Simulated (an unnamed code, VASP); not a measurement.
**Two plane-wave programs on NaAl2O3**

```
CELL_PARAMETERS angstrom
2.68858 -4.67617 0.24608
2.68858 4.67617 0.24608
-0.37095 0.00000 3.61319
ATOMIC_POSITIONS crystal
Na 0.60444 0.60444 0.30906
Al 0.93784 0.27118 0.80912
Al 0.27118 0.93784 0.80912
O 0.60453 0.24827 0.81116
O 0.24827 0.60453 0.81116
O 0.96079 0.96079 0.80485
```

Alike in both runs: functional PBE; k mesh 8 × 8 × 8; occupations gaussian, width 0.1 eV; no spin polarisation.

The unnamed code relaxed the structure, and its values are those at the end. VASP's run is a single point on that final structure, the one shown.

|  | VASP | unnamed code |
| --- | --- | --- |
| version | VASP 6.6.1 | unnamed code |
| potentials or method | VASP PAW PBE potentials, release 64 (Na_pv, Al, O) | scalar-relativistic, plane waves, PAW |
| plane-wave cutoff (eV) | 520 | 420 |
| valence electrons in the cell | 31 | 33 |

|  | VASP | unnamed code | unnamed code less VASP |
| --- | --- | --- | --- |
| gap on the k mesh at the Fermi level (eV) | none | none | - |
| pressure (GPa) | 0.0 | 0.0 | -0.04 |
| rms of the force components (eV/Å) | 0.003 | 0.000 | -0.0030 |

A gap of «none» marks a metal or a gap that the smearing closes. VASP's potentials hold 31 valence electrons a cell and the unnamed code's 33, so a difference there can come from the potentials and not from the codes.

Run times:

- unnamed code: 133 s of wall time on 1 thread of an Arm Neoverse N1, started by `dft run input.yaml --threads 1 --pin off --max-ram 2560MiB --backend cpu --events-out ev --progress --plain --runs-dir out`.

Each run was timed once on a host shared with other jobs, which can slow it. The unnamed code's time covers its whole relaxation, of 2 steps. The unnamed code was a development build.
